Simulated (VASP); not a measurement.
# Cs3I2 (R-3m) in VASP: a series of runs

The runs below take Cs3I2 through single point, relaxation of cell and atoms, with PBE.

All numbers are computed with VASP 6.6.1; they aren't measurements. Logs are shortened: lines on timing, memory, paths and dates and some standing lists are left out, and cuts for length are marked.

## (1) The cell of the first run

It takes space group R-3m (No. 166, trigonal). Conventional cell: a = 10.747 Å, b = 10.747 Å, c = 13.163 Å, α = 90.00°, β = 90.00°, γ = 120.00°. Cs (site symmetry 2/m) has 2 I at 3.29 Å within 4.3 Å. Within 4.3 Å of I (site symmetry 3m) lie 3 Cs at 3.29 Å.

## (2) Single point, PBE (atoms taken out)

The input, INCAR:

```
PREC     = Accurate       # precision mode
ENCUT    = 500            # plane-wave cutoff, eV
EDIFF    = 1E-6           # SCF threshold, eV
ISMEAR   = 0              # smearing method
SIGMA    = 0.1            # smearing width, eV
LREAL    = F              # projectors in reciprocal space
LASPH    = T              # aspherical terms in the spheres
NELM     = 120            # most SCF steps
ALGO     = Normal         # electronic algorithm
ISIF     = 2              # what is computed and relaxed
LWAVE    = F              # write WAVECAR
LCHARG   = F              # write CHGCAR
GGA      = PE             # functional
NBANDS   = 28             # bands
GGA_COMPAT= F
```

The input, KPOINTS:

```
regular mesh
0
Gamma
  2 2 2
```

The input, POSCAR:

```
Cs3I2
1.0
    5.3737002400      3.1025072800      4.3876078700
   -5.3737002400      3.1025072800      4.3876078700
    0.0000000000     -6.2050145600      4.3876078700
Cs I
3 2
Direct
    0.0000000000      0.5000000000      0.0000000000
    0.5000000000      0.0000000000      0.0000000000
    0.0000000000      0.0000000000      0.5000000000
    0.7500000000      0.7500000000      0.7500000000
    0.2500000000      0.2500000000      0.2500000000
```

Potentials or basis: VASP PAW PBE potentials, release 64 (Cs_sv, I).

The run is started by

```
$ cat potpaw_PBE.64/Cs_sv/POTCAR potpaw_PBE.64/I/POTCAR > POTCAR
$ mpirun -np 1 vasp_std > vasp.out
```

OUTCAR:

```text
PREC = Accurate
   ENCUT = 500
   EDIFF = 1E-6
   ISMEAR = 0
   LREAL = F
   LASPH = T
   NELM = 120
   ISIF = 2
   GGA = PE

 ion  position               nearest neighbor table
   1  0.000  0.500  0.000-   4 3.29   5 3.29
   2  0.500  0.000  0.000-   4 3.29   5 3.29
   3  0.000  0.000  0.500-   4 3.29   5 3.29
   4  0.750  0.750  0.750-   3 3.29   2 3.29   1 3.29
   5  0.250  0.250  0.250-   3 3.29   2 3.29   1 3.29

  LATTYP: Found a simple cubic cell.
 ALAT       =     7.5995597578

  Lattice vectors:

 A1 = (   5.3737002400,   3.1025072800,   4.3876078700)
 A2 = (  -5.3737002400,   3.1025072800,   4.3876078700)
 A3 = (   0.0000000000,  -6.2050145600,   4.3876078700)

Analysis of symmetry for initial positions (statically):
=====================================================================
 Subroutine PRICEL returns:
 Original cell was already a primitive cell.

 Routine SETGRP: Setting up the symmetry group for a
 simple cubic supercell.

 Subroutine GETGRP returns: Found 12 space group operations
 (whereof 12 operations were pure point group operations)
 out of a pool of 48 trial point group operations.

The static configuration has the point symmetry D_3d.

Analysis of symmetry for dynamics (positions and initial velocities):
=====================================================================
 Subroutine PRICEL returns:
 Original cell was already a primitive cell.

 Routine SETGRP: Setting up the symmetry group for a
 simple cubic supercell.

 Subroutine GETGRP returns: Found 12 space group operations
 (whereof 12 operations were pure point group operations)
 out of a pool of 48 trial point group operations.

The dynamic configuration has the point symmetry D_3d.

 Subroutine INISYM returns: Found 12 space group operations
 (whereof 12 operations are pure point group operations),
 and found     1 'primitive' translations

----------------------------------------------------------------------------------------

                                     Primitive cell

  volume of cell :     438.8997

  direct lattice vectors                    reciprocal lattice vectors
     5.373700240  3.102507280  4.387607870     0.093045756  0.053719992  0.075971541
    -5.373700240  3.102507280  4.387607870    -0.093045756  0.053719992  0.075971541
     0.000000000 -6.205014560  4.387607870     0.000000000 -0.107439984  0.075971541

  length of vectors
     7.599559758  7.599559758  7.599559758     0.131586570  0.131586570  0.131586570

  position of ions in fractional coordinates (direct lattice)
     0.000000000  0.500000000  0.000000000
     0.500000000  0.000000000  0.000000000
     0.000000000  0.000000000  0.500000000
     0.750000000  0.750000000  0.750000000
     0.250000000  0.250000000  0.250000000

  ion indices of the primitive-cell ions
   primitive index   ion index
                 1           1
                 2           2
                 3           3
                 4           4
                 5           5

----------------------------------------------------------------------------------------

 KPOINTS: regular mesh

Automatic generation of k-mesh.
 Grid dimensions read from file:
 generate k-points for:    2    2    2

 Generating k-lattice:

  Cartesian coordinates                     Fractional coordinates (reciprocal lattice)
     0.046522878  0.026859996  0.037985771     0.500000000  0.000000000  0.000000000
    -0.046522878  0.026859996  0.037985771     0.000000000  0.500000000  0.000000000
     0.000000000 -0.053719992  0.037985771     0.000000000  0.000000000  0.500000000

  Length of vectors
     0.065793285  0.065793285  0.065793285

  Shift w.r.t. Gamma in fractional coordinates (k-lattice)
     0.000000000  0.000000000  0.000000000

 Subroutine IBZKPT returns following result:
 ===========================================

 Found      4 irreducible k-points:

 Following reciprocal coordinates:
            Coordinates               Weight
  0.000000  0.000000  0.000000      1.000000
  0.500000  0.000000  0.000000      3.000000
  0.500000  0.500000  0.000000      3.000000
  0.500000  0.500000  0.500000      1.000000
   k-points           NKPTS =      4   k-points in BZ     NKDIM =      4   number of bands    NBANDS=     28
   number of dos      NEDOS =    301   number of ions     NIONS =      5
   total plane-waves  NPLWV = 175616
   dimension x,y,z NGX =    56 NGY =   56 NGZ =   56
   dimension x,y,z NGXF=   112 NGYF=  112 NGZF=  112
   ions per type =               3   2
   NGX,Y,Z   is equivalent  to a cutoff of  12.25, 12.25, 12.25 a.u.
   NGXF,Y,Z  is equivalent  to a cutoff of  24.50, 24.50, 24.50 a.u.
 SYSTEM =  unknown system
   PREC   = accura    normal or accurate (medium, high low for compatibility)
   ISTART =      0    job   : 0-new  1-cont  2-samecut
   ICHARG =      2    charge: 1-file 2-atom 10-const
   ISPIN  =      1    spin polarized calculation?
   LNONCOLLINEAR =      F non collinear calculations
   LSORBIT =      F    spin-orbit coupling
   LASPH  =      T    aspherical Exc in radial PAW
   ENCUT  =  500.0 eV  36.75 Ry    6.06 a.u.  13.86 13.86 13.86*2*pi/ulx,y,z
   NELM   =    120;   NELMIN=  2; NELMDL= -5     # of ELM steps
   EDIFF  = 0.1E-05   stopping-criterion for ELM
   LREAL  =      F    real-space projection
   EDIFFG = 0.1E-04   stopping-criterion for IOM
   NSW    =      0    number of steps for IOM
   IBRION =     -1    ionic relax: 0-MD 1-quasi-New 2-CG
   NFREE  =      0    steps in history (QN), initial steepest desc. (CG)
   ISIF   =      2    stress and relaxation
   ISYM   =      2    0-nonsym 1-usesym 2-fastsym
   POTIM  = 0.5000    time-step for ionic-motion
   TEBEG  =    0.0;   TEEND  =   0.0 temperature during run
   PSTRESS=    0.0 pullay stress
   NELECT =      41.0000    total number of electrons
   NUPDOWN=      -1.0000    fix difference up-down
   EMIN   =  10.00;   EMAX   =-10.00  energy-range for DOS
   EFERMI =   0.00;   METHOD = LEGACY
   ISMEAR =     0;   SIGMA  =   0.10  broadening in eV -4-tet -1-fermi 0-gaus
   EFERMI_NEDOS =   21; number of points for ismear=-14 and -15
   IALGO  =     38    algorithm
   IMIX   =      4    mixing-type and parameters
     AMIX     =   0.40;   BMIX     =  1.00
     AMIX_MAG =   1.60;   BMIX_MAG =  1.00
  volume/ion in A,a.u.               =      87.78       592.37
  Fermi-wavevector in a.u.,A,eV,Ry     =   0.742816  1.403718  7.507355  0.551775
  Thomas-Fermi vector in A             =   1.837784
   LORBIT       =      0    0 simple, 1 ext, 2 COOP (PROOUT), +10 PAW based schemes
   GGA     = PE    functional components
   LHFCALC =     F    Hartree Fock is set to
   AEXX    =    0.0000 exact exchange contribution
   IVDW    =     0    specifies the selected vdW correction
   LEPSILON=     F    determine dielectric tensor
   LRPA    =     F    only Hartree local field effects (RPA)
 non-spin polarized calculation
 Gauss-broadening in eV      SIGMA  =   0.10
  energy-cutoff  :      500.00
  volume of cell :      438.90
 maximum number of plane-waves:     11152
 NGX is ok and might be reduce to    56

 number of electron      41.0000013 magnetization

 Free energy of the ion-electron system (eV)
  ---------------------------------------------------
  ext. energy  EPLUGINS =         0.00000000
  ---------------------------------------------------
  free energy    TOTEN  =        -9.67540467 eV

  energy without entropy =       -9.67538474  energy(sigma->0) =       -9.67539470

 E-fermi :   1.5219     XC(G=0):  -5.3873

 val. band max:        1.2450639658   @ k =   0.5000   0.0000   0.0000
 cond. band min:       1.7987617524   @ k =   0.5000   0.0000   0.0000
 fundamental gap:      0.5536977865
 Fermi energy:         1.5218638195

 k-point     1 :       0.0000    0.0000    0.0000
  band No.  band energies     occupation
      1     -22.3666      2.00000
      2     -22.3515      2.00000
      3     -22.3515      2.00000
      4     -12.7593      2.00000
      5     -12.4257      2.00000
      6      -9.4013      2.00000
      7      -9.4013      2.00000
      8      -9.3074      2.00000
      9      -9.3074      2.00000
     10      -9.2528      2.00000
     11      -9.2125      2.00000
     12      -9.2125      2.00000
     13      -9.2060      2.00000
     14      -8.6705      2.00000
     15      -2.9289      2.00000
     16      -2.9289      2.00000
     17      -2.6428      2.00000
     18      -2.1611      2.00000
     19      -1.8935      2.00000
     20      -1.8935      2.00000
     21       0.5659      2.00000
     22       2.5499      0.00000
     23       2.5499      0.00000
     24       2.6167      0.00000
     25       2.7770      0.00000
     26       2.7770      0.00000
     27       3.0949      0.00000
     28       3.0949      0.00000

 k-point     2 :       0.5000    0.0000    0.0000
  band No.  band energies     occupation
      1     -22.3616      2.00000
      2     -22.3565      2.00000
      3     -22.3515      2.00000
      4     -12.6595      2.00000
      5     -12.5478      2.00000
      6      -9.3923      2.00000
      7      -9.2892      2.00000
      8      -9.2874      2.00000
      9      -9.2677      2.00000
     10      -9.2488      2.00000
     11      -9.2304      2.00000
     12      -9.2160      2.00000
     13      -9.1421      2.00000
     14      -8.9034      2.00000
     15      -2.8325      2.00000
     16      -2.6246      2.00000
     17      -2.6032      2.00000
     18      -2.2493      2.00000
     19      -2.2237      2.00000
     20      -2.0151      2.00000
     21       1.2451      1.99991
     22       1.7988      0.00009
     23       2.6754      0.00000
     24       2.8655      0.00000
     25       2.9290      0.00000
     26       3.1439      0.00000
     27       3.4684      0.00000
     28       3.5381      0.00000

 k-point     3 :       0.5000    0.5000    0.0000
  band No.  band energies     occupation
      1     -22.3589      2.00000
      2     -22.3565      2.00000
      3     -22.3541      2.00000
      4     -12.6601      2.00000
      5     -12.5479      2.00000
      6      -9.3930      2.00000
      7      -9.3081      2.00000
      8      -9.2807      2.00000
      9      -9.2698      2.00000
     10      -9.2476      2.00000
     11      -9.2344      2.00000
     12      -9.1986      2.00000
     13      -9.1420      2.00000
     14      -8.9053      2.00000
     15      -2.8940      2.00000
     16      -2.6802      2.00000
     17      -2.5712      2.00000
     18      -2.2334      2.00000
     19      -2.1597      2.00000
     20      -1.9634      2.00000
     21       1.8798      0.00000
     22       1.9487      0.00000
     23       2.0167      0.00000
     24       2.6241      0.00000
     25       3.1614      0.00000
     26       3.2318      0.00000
     27       3.4051      0.00000
     28       3.5490      0.00000

 k-point     4 :       0.5000    0.5000    0.5000
  band No.  band energies     occupation
      1     -22.3613      2.00000
      2     -22.3541      2.00000
      3     -22.3541      2.00000
      4     -12.7629      2.00000
      5     -12.4230      2.00000
      6      -9.4192      2.00000
      7      -9.4192      2.00000
      8      -9.3348      2.00000
      9      -9.2614      2.00000
     10      -9.2614      2.00000
     11      -9.2169      2.00000
     12      -9.1977      2.00000
     13      -9.1977      2.00000
     14      -8.6726      2.00000
     15      -2.8961      2.00000
     16      -2.8961      2.00000
     17      -2.5886      2.00000
     18      -2.2253      2.00000
     19      -1.9553      2.00000
     20      -1.9553      2.00000
     21       1.8928      0.00000
     22       1.8928      0.00000
     23       2.5175      0.00000
     24       2.8295      0.00000
     25       3.2343      0.00000
     26       3.2343      0.00000
     27       3.4223      0.00000
     28       3.4223      0.00000

------------------------ aborting loop because EDIFF is reached ----------------------------------------

  FORCE on cell =-STRESS in cart. coord.  units (eV):
  Direction    XX          YY          ZZ          XY          YZ          ZX
  --------------------------------------------------------------------------------------
  -------------------------------------------------------------------------------------
  Total        7.9924537      7.9924537      2.7061531      0.0000000      0.0000000      0.0000000
  in kB       29.1759771     29.1759771      9.8786509      0.0000000      0.0000000      0.0000000
  external PRESSURE =      22.7435350 kB  Pullay stress =       0.0000000 kB

 VOLUME and BASIS-vectors are now :
 -----------------------------------------------------------------------------
  energy-cutoff  :      500.00
  volume of cell :      438.90
      direct lattice vectors                 reciprocal lattice vectors
     5.373700240  3.102507280  4.387607870     0.093045756  0.053719992  0.075971541
    -5.373700240  3.102507280  4.387607870    -0.093045756  0.053719992  0.075971541
     0.000000000 -6.205014560  4.387607870     0.000000000 -0.107439984  0.075971541

 POSITION                                       TOTAL-FORCE (eV/Angst)
 -----------------------------------------------------------------------------------
     -2.68685      1.55125      2.19380         0.000000      0.000000      0.000000
      2.68685      1.55125      2.19380         0.000000      0.000000      0.000000
      0.00000     -3.10251      2.19380        -0.000000      0.000000      0.000000
      0.00000      0.00000      9.87212         0.000000      0.000000     -0.970336
      0.00000      0.00000      3.29071         0.000000     -0.000000      0.970336
 -----------------------------------------------------------------------------------
    total drift:                               -0.000000     -0.000000      0.000000

  FREE ENERGIE OF THE ION-ELECTRON SYSTEM (eV)
  ---------------------------------------------------
  free  energy   TOTEN  =        -9.6754046663 eV

  energy  without entropy=       -9.6753847406  energy(sigma->0) =       -9.67539470
```

It took 81 s on 1 thread of Intel Xeon (Emerald Rapids), shared host; peak memory 0.46 GiB.

Results:

* Free energy: -9.6754 eV
* Pressure: 2.3 GPa
* Largest force: 0.970 eV/Å
* Band gap on the k mesh: zero (an odd number of electrons rules out a gap without spin polarisation)

Forces on the atoms (eV/Å):
```
Cs   0.000  0.000  0.000
Cs   0.000  0.000  0.000
Cs   0.000  0.000  0.000
I    0.000  0.000 -0.970
I    0.000  0.000  0.970
```

Stress tensor (GPa, compression positive):
```
2.92 0.00 0.00
0.00 2.92 0.00
0.00 0.00 0.99
```

Caveat: the k points lie up to 0.41 Å⁻¹ apart, too coarse for converged energies and pressures of a metal; the cell differs from its parent crystal (atoms taken out); spin-orbit coupling is left out, which moves the levels of the heavy elements.

## (3) Single point, PBE (atoms taken out)

The input, INCAR:

```
SYSTEM = Cs3I2
PREC     = Accurate       ! precision mode
ENCUT    = 500            ! plane-wave cutoff, eV
EDIFF    = 1E-6           ! SCF threshold, eV
ISMEAR   = 0              ! smearing method
SIGMA    = 0.1            ! smearing width, eV
LREAL    = .FALSE.        ! projectors in reciprocal space
LASPH    = .TRUE.         ! aspherical terms in the spheres
NELM     = 120            ! most SCF steps
ALGO     = Normal         ! electronic algorithm
ISIF     = 2              ! what is computed and relaxed
LWAVE    = .FALSE.        ! write WAVECAR
LCHARG   = .FALSE.        ! write CHGCAR
GGA      = PE             ! functional
NBANDS   = 28             ! bands
GGA_COMPAT= .FALSE.
```

The input, KPOINTS:

```
regular mesh
0
G
  3 3 3
  0 0 0
```

The input, POSCAR:

```
Cs3I2
1.0
    4.6851910238      2.7049962988      4.7680085929
   -4.6851910238      2.7049962988      4.7680085929
    0.0000000000     -5.4099925976      4.7680085929
Cs I
3 2
Direct
    0.0000000000      0.5000000000      0.0000000000
    0.5000000000      0.0000000000      0.0000000000
    0.0000000000      0.0000000000      0.5000000000
    0.6524474634      0.6524474634      0.6524474634
    0.3475525366      0.3475525366      0.3475525366
```

Potentials or basis: VASP PAW PBE potentials, release 64 (Cs_sv, I).

The run is started by

```
$ cat potpaw_PBE.64/Cs_sv/POTCAR potpaw_PBE.64/I/POTCAR > POTCAR
$ mpirun -np 1 vasp_std > vasp.out
```

Wall time 96 s (1 thread of Intel Xeon (Emerald Rapids), shared host); peak memory 0.41 GiB.

The run converged. Its results:

```yaml
Free_energy: -10.8000 eV
Pressure: 0.1 GPa
Largest_force: 0.022 eV/Å
Band_gap_on_the_k_mesh: zero (an odd number of electrons rules out a gap without spin polarisation)
```

Forces on the atoms (eV/Å):
```
Cs   0.000  0.000  0.000
Cs   0.000  0.000  0.000
Cs   0.000  0.000  0.000
I    0.000  0.000 -0.022
I    0.000  0.000  0.022
```

Levels at points of the mesh, in eV from the Fermi level:
```csv
k point,band 16,band 17,band 18,band 19,band 20,band 21,band 22,band 23,band 24,band 25
"(0.00, 0.00, 0.00)",-3.54,-3.54,-3.14,-3.14,-2.81,-0.87,1.07,1.47,1.47,1.62
```

Caveat: the cell differs from its parent crystal (atoms taken out); spin-orbit coupling is left out, which moves the levels of the heavy elements.

(Part 1 of 2 ends here.)

The gap in the log of VASP goes by the Fermi energy; the results here count the filled bands.